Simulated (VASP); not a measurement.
Runs of VASP 6.6.1 on CClH3. The cell holds a molecule in a box, 5 atoms: a = 12.767 Å, b = 13.267 Å, c = 13.767 Å, α = 90.00°, β = 90.00°, γ = 90.00°. 

| level | potentials or basis | cutoff (eV) | grid for exact exchange (PRECFOCK) | share of exact exchange | screening parameter | gap on the mesh (eV) | largest force (eV/Å) |
| --- | --- | --- | --- | --- | --- | --- | --- |
| RPBE | VASP PAW PBE potentials, release 64 (C, Cl, H) | 520 | - | - | - | (a) | 0.11 |
| HSE06+D3(BJ) | VASP PAW PBE potentials, release 64 (C, Cl, H) | 520 | Normal | 0.25 | 0.2079 1/Å | 7.55 | 0.47 |
| LDA | VASP PAW LDA potentials, release 64 (C, Cl, H) | 520 | - | - | - | 6.24 | 0.62 |
| r2SCAN | VASP PAW PBE potentials, release 64 (C, Cl, H) | 580 | - | - | - | 7.02 | 0.23 |

Alike in all rows: task single point; no spin polarisation; cell as given; k mesh 1 × 1 × 1; smearing gaussian 0.005 eV.

Question: Estimate the missing entries.

Answer: (a) 6.16.

Caveats: the PAW data sets were made with another functional, which shifts forces and pressure a little (at least some runs).

Wall-clock times with 5 atoms in the input: RPBE single point, 3.5 min; LDA single point, 4.9 min; HSE06+D3(BJ) single point, 14 min; r2SCAN single point, 20 min. They ran on one MPI rank of Intel Xeon (Emerald Rapids) or Intel Xeon 8481C. Each time covers all that its run computed. The hosts were shared, so the times are rough.
